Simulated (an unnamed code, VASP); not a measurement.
# Sn4H in VASP and in the unnamed code

```
CELL_PARAMETERS angstrom
4.60000 0.00000 0.00000
-2.30000 3.98372 0.00000
0.00000 0.00000 16.00000
ATOMIC_POSITIONS crystal
Sn 0.00000 0.00000 0.08780
Sn 0.00000 0.00000 0.91220
Sn 0.66667 0.33333 0.85340
Sn 0.66667 0.33333 0.67780
Sn 0.66667 0.33333 0.38090
Sn 0.33333 0.66667 0.61910
Sn 0.33333 0.66667 0.14660
Sn 0.33333 0.66667 0.32220
H 0.66667 0.33333 0.48910
H 0.33333 0.66667 0.51090
```

Alike in both runs: task relaxation of cell and atoms; functional PBE; k mesh 4 × 4 × 1; occupations gaussian, width 0.2 eV; no spin polarisation.

|  | VASP | unnamed code |
| --- | --- | --- |
| version | VASP 6.6.1 | unnamed code |
| potentials or method | VASP PAW PBE potentials, release 64 (Sn_d, H) | scalar-relativistic, plane waves, PAW |
| plane-wave cutoff (eV) | 600 | 420 |
| valence electrons in the cell | 114 | 114 |

|  | VASP | unnamed code | unnamed code less VASP |
| --- | --- | --- | --- |
| gap on the k mesh at the Fermi level, each at its own relaxed structure (eV) | 0.15 | 0.16 | +0.010 |
| relaxed volume (Å³/atom) | 31.60 | 31.77 | +0.171 |
| relaxed length of the cell vector where the two differ most in proportion (Å) | 15.984 | 16.026 | +0.0420 |

Run times:

- unnamed code: 14 s of wall time on 1 thread of an Intel Xeon 6975P-C (Granite Rapids), started by `dft run input.yaml --threads 1 --pin off --max-ram 2560MiB --backend cpu --events-out ev --progress --plain --runs-dir out`.

Each time is that of a single run on a host shared with other jobs, which can slow it. The unnamed code's time covers its whole relaxation, of 4 steps. The unnamed code was a development build.
